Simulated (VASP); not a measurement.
# PaH (Fm-3m) in VASP: further runs

PaH is run at these levels: PBE, r2SCAN; tasks: single point.

Everything below comes from runs of VASP 6.6.1. Logs are shortened: lines on timing, memory, paths and dates and some standing lists are left out, and cuts for length are marked.

## 1. The cell of the first run

The structure is cubic, space group Fm-3m (No. 225). Conventional cell: a = 5.133 Å, b = 5.133 Å, c = 5.133 Å, α = 90.00°, β = 90.00°, γ = 90.00°. Within 3.4 Å of Pa (site symmetry m-3m) lie 6 H at 2.57 Å. Within 3.4 Å of H (site symmetry m-3m) lie 6 Pa at 2.57 Å.

## 2. Single point, PBE, collinear spin

The input, INCAR:

```
SYSTEM = PaH
ALGO = Normal
EDIFF = 1E-6
ENCUT = 520
GGA = PE
ISIF = 2
ISMEAR = 0
ISPIN = 2
LASPH = .TRUE.
LCHARG = .FALSE.
LMAXMIX = 6
LORBIT = 11
LREAL = .FALSE.
LWAVE = .FALSE.
MAGMOM = 2 0
NBANDS = 18
NELM = 150
PREC = Accurate
SIGMA = 0.05
```

The input, KPOINTS:

```
k-points
0
G
  6 6 6
  0 0 0
```

The input, POSCAR:

```
PaH
1.0
    0.0000000000      2.5664829988      2.5664829988
    2.5664829988      0.0000000000      2.5664829988
    2.5664829988      2.5664829988      0.0000000000
Pa H
1 1
Direct
    0.5000000000      0.5000000000      0.5000000000
    0.0000000000      0.0000000000      0.0000000000
```

Potentials or basis: VASP PAW PBE potentials, release 64 (Pa, H).

Started as:

```sh
> cat potpaw_PBE.64/Pa/POTCAR potpaw_PBE.64/H/POTCAR > POTCAR
> mpirun -np 1 vasp_std > vasp.out
```

OUTCAR:

```text
SYSTEM = PaH
   EDIFF = 1E-6
   ENCUT = 520
   GGA = PE
   ISIF = 2
   ISMEAR = 0
   ISPIN = 2
   LASPH = .TRUE.
   LORBIT = 11
   LREAL = .FALSE.
   NELM = 150
   PREC = Accurate

 ion  position               nearest neighbor table
   1  0.500  0.500  0.500-
   2  0.000  0.000  0.000-

  LATTYP: Found a face centered cubic cell.
 ALAT       =     5.1329659976

  Lattice vectors:

 A1 = (   0.0000000000,   2.5664829988,   2.5664829988)
 A2 = (   2.5664829988,   0.0000000000,   2.5664829988)
 A3 = (   2.5664829988,   2.5664829988,   0.0000000000)

Analysis of symmetry for initial positions (statically):
=====================================================================
 Subroutine PRICEL returns:
 Original cell was already a primitive cell.

 Routine SETGRP: Setting up the symmetry group for a
 face centered cubic supercell.

 Subroutine GETGRP returns: Found 48 space group operations
 (whereof 48 operations were pure point group operations)
 out of a pool of 48 trial point group operations.

The static configuration has the point symmetry O_h .

Analysis of symmetry for dynamics (positions and initial velocities):
=====================================================================
 Subroutine PRICEL returns:
 Original cell was already a primitive cell.

 Routine SETGRP: Setting up the symmetry group for a
 face centered cubic supercell.

 Subroutine GETGRP returns: Found 48 space group operations
 (whereof 48 operations were pure point group operations)
 out of a pool of 48 trial point group operations.

The dynamic configuration has the point symmetry O_h .

Analysis of structural, dynamic, and magnetic symmetry:
=====================================================================
 Subroutine PRICEL returns:
 Original cell was already a primitive cell.

 Routine SETGRP: Setting up the symmetry group for a
 face centered cubic supercell.

 Subroutine GETGRP returns: Found 48 space group operations
 (whereof 48 operations were pure point group operations)
 out of a pool of 48 trial point group operations.

The overall configuration has the point symmetry O_h .

 Subroutine INISYM returns: Found 48 space group operations
 (whereof 48 operations are pure point group operations),
 and found     1 'primitive' translations

----------------------------------------------------------------------------------------

[... 107 lines left out ...]
   LORBIT       =     11    0 simple, 1 ext, 2 COOP (PROOUT), +10 PAW based schemes
   GGA     = PE    functional components
   LHFCALC =     F    Hartree Fock is set to
   AEXX    =    0.0000 exact exchange contribution
   IVDW    =     0    specifies the selected vdW correction
   LEPSILON=     F    determine dielectric tensor
   LRPA    =     F    only Hartree local field effects (RPA)
 spin polarized calculation
 Gauss-broadening in eV      SIGMA  =   0.05
  energy-cutoff  :      520.00
  volume of cell :       33.81
 maximum number of plane-waves:       941
   NGX = 13   NGY = 13   NGZ = 13

 number of electron      14.0000000 magnetization       0.2588723

 Free energy of the ion-electron system (eV)
  ---------------------------------------------------
  ext. energy  EPLUGINS =         0.00000000
  ---------------------------------------------------
  free energy    TOTEN  =       -12.77031391 eV

  energy without entropy =      -12.76567088  energy(sigma->0) =      -12.76799240

 E-fermi :   9.9668     XC(G=0): -11.0873

 val. band max:        9.9609778724   @ k =  -0.3333   0.3333   0.0000
 cond. band min:       9.9779507657   @ k =   0.3333   0.3333   0.0000
 fundamental gap:      0.0169728934
 Fermi energy:         9.9668468185

 spin component 1

 k-point     1 :       0.0000    0.0000    0.0000
  band No.  band energies     occupation
      1     -32.5455      1.00000
      2      -8.1089      1.00000
      3      -8.1089      1.00000
      4      -8.1089      1.00000
      5       2.2139      1.00000
      6       9.4495      1.00000
[... 312 lines left out ...]
      4      -8.8085      1.00000
      5       3.9142      1.00000
      6       8.4358      1.00000
[... 10 lines left out ...]
     17      17.5842      0.00000
     18      19.0080      0.00000
 Fermi energy:         9.9668468185

 spin component 2

 k-point     1 :       0.0000    0.0000    0.0000
  band No.  band energies     occupation
      1     -32.4291      1.00000
      2      -8.0169      1.00000
      3      -8.0169      1.00000
      4      -8.0169      1.00000
      5       2.2724      1.00000
      6       9.5225      1.00000
[... 313 lines left out ...]
      5       3.9412      1.00000
      6       8.5353      1.00000
[... 10 lines left out ...]
     17      17.6487      0.00000
     18      19.0948      0.00000

------------------------ aborting loop because EDIFF is reached ----------------------------------------

  FORCE on cell =-STRESS in cart. coord.  units (eV):
  Direction    XX          YY          ZZ          XY          YZ          ZX
  --------------------------------------------------------------------------------------
  -------------------------------------------------------------------------------------
  Total       -2.1037042     -2.1037042     -2.1037042      0.0000000      0.0000000     -0.0000000
  in kB      -99.6896545    -99.6896545    -99.6896545      0.0000000      0.0000000     -0.0000000
  external PRESSURE =     -99.6896545 kB  Pullay stress =       0.0000000 kB

 VOLUME and BASIS-vectors are now :
 -----------------------------------------------------------------------------
  energy-cutoff  :      520.00
  volume of cell :       33.81
      direct lattice vectors                 reciprocal lattice vectors
     0.000000000  2.566482999  2.566482999    -0.194819136  0.194819136  0.194819136
     2.566482999  0.000000000  2.566482999     0.194819136 -0.194819136  0.194819136
     2.566482999  2.566482999  0.000000000     0.194819136  0.194819136 -0.194819136

 POSITION                                       TOTAL-FORCE (eV/Angst)
 -----------------------------------------------------------------------------------
      2.56648      2.56648      2.56648        -0.000000      0.000000      0.000000
      0.00000      0.00000      0.00000         0.000000     -0.000000     -0.000000
 -----------------------------------------------------------------------------------
    total drift:                                0.000000      0.000000      0.000000

  FREE ENERGIE OF THE ION-ELECTRON SYSTEM (eV)
  ---------------------------------------------------
  free  energy   TOTEN  =       -12.7703139139 eV

  energy  without entropy=      -12.7656708824  energy(sigma->0) =      -12.76799240

 total charge

# of ion       s       p       d       f       tot
--------------------------------------------------
    1        2.199   5.827   1.167   1.329  10.522
    2        0.500   0.010   0.000   0.000   0.510
--------------------------------------------------
tot          2.699   5.838   1.167   1.329  11.033

 magnetization (x)

# of ion       s       p       d       f       tot
--------------------------------------------------
    1        0.008   0.011   0.019   0.174   0.211
    2       -0.002   0.000   0.000   0.000  -0.002
--------------------------------------------------
tot          0.005   0.012   0.019   0.174   0.210
```

stdout:

```text
POSCAR found type information on POSCAR PaH
 POSCAR found :  2 types and       2 ions
 scaLAPACK will be used
 LDA part: xc-table for (Slater+PW92), standard interpolation
 POSCAR, INCAR and KPOINTS ok, starting setup
 FFT: planning ... GRIDC
 FFT: planning ... GRID_SOFT
 FFT: planning ... GRID
 WAVECAR not read
 entering main loop
```

Wall time 33 s (1 thread of Intel Xeon Platinum 8259CL at 2.50GHz (Skylake/Cascade Lake), shared host); peak memory 0.19 GiB.

What came out:

```
Free energy                                           : -12.7703 eV
Pressure                                              : -10.0 GPa
Net moment                                            : 0.26 μB per cell
Site moments                                          : Pa +0.21; H -0.00 μB
Valence electrons inside the program's atomic spheres : Pa 10.52; H 0.51
```

Levels at points of the mesh, in eV from the Fermi level:
Spin up:
```csv
k point,band 3,band 4,band 5,band 6,band 7,band 8,band 9,band 10,band 11,band 12
"(0.00, 0.00, 0.00)",-18.08,-18.08,-7.75,-0.52,0.07,0.07,0.07,0.81,0.81,0.81
"(0.50, 0.00, 0.00)",-18.30,-18.30,-3.94,-3.43,0.15,0.22,0.22,0.27,0.27,1.11
"(0.50, 0.50, 0.00)",-18.71,-18.71,-6.80,-2.49,0.39,0.39,0.39,0.54,0.93,0.93
```
Spin down:
```csv
k point,band 4,band 5,band 6,band 7,band 8,band 9,band 10,band 11
"(0.00, 0.00, 0.00)",-17.98,-7.69,-0.44,0.18,0.18,0.18,0.91,0.91
"(0.50, 0.00, 0.00)",-18.21,-3.93,-3.33,0.23,0.30,0.30,0.40,0.40
"(0.50, 0.50, 0.00)",-18.62,-6.77,-2.40,0.51,0.51,0.52,0.65,1.04
```

Caveat: the cell stands under tension; a moment this small can come from the mesh or the smearing; spin-orbit coupling is left out, which moves the levels of the heavy elements.

## 3. Single point, r2SCAN, collinear spin

This run uses another cell than the first one, of 14.99 Å³/atom.

The input, POSCAR:

```
PaH
1.0
    0.0000000000      2.4657538445      2.4657538445
    2.4657538445      0.0000000000      2.4657538445
    2.4657538445      2.4657538445      0.0000000000
Pa H
1 1
Direct
    0.5000000000      0.5000000000      0.5000000000
    0.0000000000      0.0000000000      0.0000000000
```

The input, INCAR.step1:

```
SYSTEM = PaH
  ALGO = Normal
  EDIFF = 1E-4
  ENCUT = 520
  GGA = PE
  ISMEAR = -5
  ISPIN = 2
  LASPH = .True.
  LCHARG = .False.
  LMAXMIX = 6
  LREAL = .False.
  LWAVE = .True.
  MAGMOM = 0.05 0
  NBANDS = 18
  NELM = 150
  PREC = Accurate
  SIGMA = 0.05
```

The input, INCAR.step2:

```
SYSTEM = PaH
  ALGO = Normal
  EDIFF = 1E-7
  ENCUT = 520
  ISIF = 2
  ISMEAR = 0
  ISPIN = 2
  ISTART = 1
  LASPH = .True.
  LCHARG = .False.
  LMAXMIX = 6
  LMIXTAU = .True.
  LORBIT = 10
  LREAL = .False.
  LWAVE = .False.
  MAGMOM = 0.05 0
  METAGGA = R2SCAN
  NBANDS = 18
  NELM = 150
  PREC = Accurate
  SIGMA = 0.05
```

The input, KPOINTS:

```
k-points
0
Gamma
  12 12 12
  0 0 0
```

Potentials or basis: VASP PAW PBE potentials, release 64 (Pa, H).

Started as:

```sh
> cat potpaw_PBE.64/Pa/POTCAR potpaw_PBE.64/H/POTCAR > POTCAR
> cp INCAR.step1 INCAR
> mpirun -np 1 vasp_std > vasp.out
> cp INCAR.step2 INCAR
> mpirun -np 1 vasp_std > vasp.out
```

Wall time 6.4 min (1 thread of Intel Xeon Platinum 8259CL at 2.50GHz (Skylake/Cascade Lake), shared host); peak memory 0.24 GiB.

It converged, with:

```yaml
Free_energy: -80.4653 eV
Pressure: -0.1 GPa
Band_gap_on_the_k_mesh: zero (filled and empty bands overlap)
Net_moment: 0.00 μB per cell
Valence_electrons_inside_the_program's_atomic_spheres: Pa 10.67; H 0.55
```

Levels at points of the mesh, in eV from the Fermi level:
Spin up:
| k point | band 3 | band 4 | band 5 | band 6 | band 7 | band 8 | band 9 | band 10 | band 11 | band 12 |
| --- | --- | --- | --- | --- | --- | --- | --- | --- | --- | --- |
| (0.00, 0.00, 0.00) | -18.59 | -18.59 | -8.69 | -0.94 | 0.06 | 0.06 | 0.06 | 0.77 | 0.77 | 0.77 |
| (0.50, 0.00, 0.00) | -18.91 | -18.91 | -4.52 | -4.04 | 0.10 | 0.10 | 0.16 | 0.42 | 0.42 | 1.46 |
| (0.50, 0.50, 0.00) | -19.52 | -19.52 | -8.06 | -3.31 | 0.59 | 0.61 | 0.61 | 0.72 | 1.21 | 1.21 |
Spin down:
```
           k point  band 4  band 5  band 6  band 7  band 8  band 9  band 10  band 11
(0.00, 0.00, 0.00)  -18.59   -8.69   -0.94    0.06    0.06    0.06     0.77     0.77
(0.50, 0.00, 0.00)  -18.91   -4.52   -4.04    0.10    0.10    0.16     0.42     0.42
(0.50, 0.50, 0.00)  -19.52   -8.06   -3.31    0.59    0.61    0.61     0.72     1.21
```

Caveat: the PAW data sets were made with another functional, which shifts forces and pressure a little; spin-orbit coupling is left out, which moves the levels of the heavy elements.

## 4. Single point, r2SCAN, collinear spin (14.99 Å³/atom)

This run uses another cell than the first one, of 14.99 Å³/atom.

POSCAR is that of step 3.

The input, INCAR.step1:

```
  ALGO = Normal
  EDIFF = 1E-4
  ENCUT = 520
  GGA = PE
  ISMEAR = 0
  ISPIN = 2
  LASPH = True
  LCHARG = False
  LMAXMIX = 6
  LREAL = False
  LWAVE = True
  MAGMOM = 0.05 0
  NBANDS = 18
  NELM = 150
  PREC = Accurate
  SIGMA = 0.05
```

The input, INCAR.step2:

```
  ALGO = Normal
  EDIFF = 1E-6
  ENCUT = 520
  ISIF = 2
  ISMEAR = 0
  ISPIN = 2
  ISTART = 1
  LASPH = True
  LCHARG = False
  LMAXMIX = 6
  LMIXTAU = True
  LORBIT = 11
  LREAL = False
  LWAVE = False
  MAGMOM = 0.05 0
  METAGGA = R2SCAN
  NBANDS = 18
  NELM = 150
  PREC = Accurate
  SIGMA = 0.05
```

The input, KPOINTS:

```
k-points
0
Gamma
  12 12 12
```

Started as:

```sh
> cat potpaw_PBE.64/Pa/POTCAR potpaw_PBE.64/H/POTCAR > POTCAR
> cp INCAR.step1 INCAR
> mpirun -np 1 vasp_std > vasp.out
> cp INCAR.step2 INCAR
> mpirun -np 1 vasp_std > vasp.out
```

It took 6.7 min on 1 thread of Intel Xeon Platinum 8259CL at 2.50GHz (Skylake/Cascade Lake), shared host; peak memory 0.25 GiB.

It converged, with:

```
Free energy                                           : -80.4653 eV
Pressure                                              : -0.1 GPa
Band gap on the k mesh                                : zero (filled and empty bands overlap)
Net moment                                            : 0.00 μB per cell
Valence electrons inside the program's atomic spheres : Pa 10.67; H 0.55
```

Levels at points of the mesh, in eV from the Fermi level:
Spin up:
```csv
k point,band 4,band 5,band 6,band 7,band 8,band 9,band 10,band 11
"(0.00, 0.00, 0.00)",-18.59,-8.69,-0.94,0.06,0.06,0.06,0.77,0.77
"(0.50, 0.00, 0.00)",-18.91,-4.52,-4.04,0.10,0.10,0.16,0.42,0.42
"(0.50, 0.50, 0.00)",-19.52,-8.06,-3.31,0.59,0.61,0.61,0.72,1.21
```
Spin down:
| k point | band 5 | band 6 | band 7 | band 8 | band 9 | band 10 |
| --- | --- | --- | --- | --- | --- | --- |
| (0.00, 0.00, 0.00) | -8.69 | -0.94 | 0.06 | 0.06 | 0.06 | 0.77 |
| (0.50, 0.00, 0.00) | -4.52 | -4.04 | 0.10 | 0.10 | 0.16 | 0.42 |
| (0.50, 0.50, 0.00) | -8.06 | -3.31 | 0.59 | 0.61 | 0.61 | 0.72 |

Caveat: the PAW data sets were made with another functional, which shifts forces and pressure a little; spin-orbit coupling is left out, which moves the levels of the heavy elements.

The gap in the log of VASP goes by the Fermi energy; the results here count the filled bands.